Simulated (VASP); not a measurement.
Here is a VASP 6.6.1 calculation.

The input INCAR:

```
SYSTEM = C
  ALGO = Normal
  EDIFF = 1E-6
  EDIFFG = -0.04
  ENCUT = 600
  GGA = PE
  IBRION = 2
  ISIF = 3
  ISMEAR = 0
  LASPH = .True.
  LCHARG = .False.
  LREAL = .False.
  LWAVE = .False.
  NELM = 60
  NSW = 90
  PREC = Accurate
  SIGMA = 0.1
```

KPOINTS

```
k-points
0
Gamma
  8 8 2
  0 0 0
```

The input POSCAR:

```
C
1.0
    1.2178821200     -2.1472972500      0.0000000000
    1.2178821200      2.1472972500      0.0000000000
    0.0000000000      0.0000000000     12.0268275300
C
4
Direct
    0.9546092200      0.0453907800      0.7644568200
    0.0453907800      0.9546092200      0.2644568200
    0.7109705400      0.2890294600      0.7355431800
    0.2890294600      0.7109705400      0.2355431800
```

Potentials or basis: VASP PAW PBE potentials, release 64 (C).

The run is started by

```bash
$ cat potpaw_PBE.64/C/POTCAR > POTCAR
$ mpirun -np 1 vasp_std > vasp.out
```

(1) Predict the relaxed cell.

(2) Predict the space group after relaxing (to 0.1 Å).

## Answers

(1) a = 2.466 Å, b = 2.466 Å, c = 11.268 Å, α = 90.00°, β = 90.00°, γ = 119.97°.

(2) P6_3/mmc (No. 194).

Caveat: the relaxation moved the vacuum too, so the length across it says nothing of the material.

Cost: the PBE cell relaxation behind this (4 atoms in its input) needed 11 min on one MPI rank of AMD EPYC 7R13. The host was shared, so the time is rough.
